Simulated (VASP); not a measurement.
A run of VASP 6.6.1 is set up as follows.

File INCAR:

```
SYSTEM = TaCl3F
PREC = Accurate ; ENCUT = 600
EDIFF = 1E-6 ; ISMEAR = 0
SIGMA = 0.15 ; LREAL = .False.
LASPH = .True. ; NELM = 120
ALGO = Normal ; ISIF = 2
LWAVE = .False. ; LCHARG = .True.
GGA = PE ; LELF = .True.
LVHAR = .True. ; NBANDS = 28
GGA_COMPAT = .False.
```

KPOINTS

```
Automatic mesh
0
Gamma
  3 3 3
  0 0 0
```

File POSCAR:

```
TaCl3F
1.0
    4.7447861803      0.0000000000      0.0000000000
    0.0000000000      4.7447861803      0.0000000000
    0.0000000000      0.0000000000      4.7447861803
Ta Cl F
1 3 1
Direct
    0.5000000000      0.5000000000      0.5000000000
    0.5000000000      0.5000000000      0.0000000000
    0.0000000000      0.5000000000      0.5000000000
    0.5000000000      0.0000000000      0.5000000000
    0.0000000000      0.0000000000      0.0000000000
```

Potentials or basis: VASP PAW PBE potentials, release 64 (Ta_pv, Cl, F).

The run is started by

```console
$ cat potpaw_PBE.64/Ta_pv/POTCAR potpaw_PBE.64/Cl/POTCAR potpaw_PBE.64/F/POTCAR > POTCAR
$ mpirun -np 1 vasp_std > vasp.out
```

Q: Predict the band gap on the k mesh.

A: Zero (an odd number of electrons rules out a gap without spin polarisation).

Q: What does it give for the pressure?

A: 0.2 GPa.

Caveat: the k points lie up to 0.44 Å⁻¹ apart, too coarse for converged energies and pressures of a metal; spin-orbit coupling is left out, which moves the levels of the heavy elements; an odd number of electrons without spin polarisation forces a metal; a magnetic or distorted state may lie lower.

Cost: the PBE single point behind this (5 atoms in its input) took 43 s on one MPI rank of Intel Xeon 8481C. The host was shared with other jobs.
